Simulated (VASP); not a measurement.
C: single point with r2SCAN

C:

```
C
1.0
     2.50984    0.00000    0.00000
    -1.25492    2.17359    0.00000
     0.00000    0.00000    8.28025
C
8
Direct
  0.00000 0.00000 0.00081
  0.33333 0.66667 0.24925
  0.00000 0.00000 0.50081
  0.66667 0.33333 0.74925
  0.00000 0.00000 0.18669
  0.33333 0.66667 0.43825
  0.00000 0.00000 0.68669
  0.66667 0.33333 0.93825
```

| Quantity | Value |
| --- | --- |
| Program | VASP 6.6.1 |
| Task | single point |
| Functional | r2SCAN |
| Potentials or basis | VASP PAW PBE potentials, release 64 (C) |
| Cutoff | 520 eV |
| k mesh | 12 × 12 × 4 |
| Occupations | gaussian, width 0.01 eV |
| Spin | no spin polarisation |
| Dipole correction | no |
| Further INCAR settings | ALGO = Normal; EDIFF = 1e-06; NBANDS = 26 |

```yaml
Pressure: 1.1 GPa
Largest_force: 0.007 eV/Å
Band_gap_on_the_k_mesh: 4.78 eV (least direct gap 5.55 eV)
```

Forces on the atoms (eV/Å):
```
C    0.000  0.000  0.001
C    0.000  0.000  0.007
C    0.000  0.000  0.001
C    0.000  0.000  0.007
C    0.000  0.000 -0.001
C    0.000  0.000 -0.007
C    0.000  0.000 -0.001
C    0.000  0.000 -0.007
```

Levels at points of the mesh, in eV from the valence-band top:
```tsv
k point	band 12	band 13	band 14	band 15	band 16	band 17	band 18	band 19	band 20	band 21
(0.00, 0.00, 0.00)	-1.85	-1.85	-0.23	0.00	0.00	5.55	5.55	5.72	7.48	7.48
(0.50, 0.00, 0.00)	-5.35	-5.24	-4.99	-3.90	-3.16	4.85	5.85	6.32	6.35	6.97
(0.00, 0.00, 0.50)	-2.81	-0.70	-0.70	-0.70	-0.70	6.37	6.37	6.37	6.37	7.06
(0.50, 0.00, 0.50)	-6.37	-5.02	-5.02	-3.90	-3.90	5.21	5.21	7.37	7.37	7.97
```

Wall time 2.8 min on 1 thread of Intel(R) Xeon(R) Platinum 8259CL CPU @ 2.50GHz (Skylake/Cascade Lake), with other jobs on the host, peak memory 0.19 GiB.

Caveat: the PAW data sets were made with another functional, which shifts forces and pressure a little. A k mesh can miss the band edges.
